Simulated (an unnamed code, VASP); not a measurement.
# TeRh: VASP beside the unnamed code

```
Te Rh
1.0
     3.99000    0.00000    0.00000
    -1.99500    3.45544    0.00000
     0.00000    0.00000    5.66000
Te Rh
2 2
Direct
  0.33333 0.66667 0.25000
  0.66667 0.33333 0.75000
  0.00000 0.00000 0.00000
  0.00000 0.00000 0.50000
```

Alike in both runs: task relaxation of cell and atoms; functional PBEsol; dispersion D3(BJ); k mesh 6 × 6 × 4; occupations fermi-dirac, width 0.05 eV; no spin polarisation.

```csv
,VASP,unnamed code
version,VASP 6.6.1,unnamed code
potentials or method,"VASP PAW PBE potentials, release 64 (Te, Rh_pv), cutoff 500 eV","plane waves, PAW"
valence electrons in the cell,42,66
```

The unnamed code gave:

- relaxed volume (Å³/atom): 18.86
- relaxed length of the cell vector where the two differ most in proportion (Å): 3.947

Problem. Which values does VASP return?

Solution. Relaxed volume (Å³/atom): 18.85; relaxed length of the cell vector where the two differ most in proportion (Å): 3.946.

VASP's potentials were made for PBE, not for PBEsol. VASP's potentials hold 42 valence electrons a cell and the unnamed code's 66, so a difference there can come from the potentials and not from the codes.

Spin-orbit coupling is off throughout.
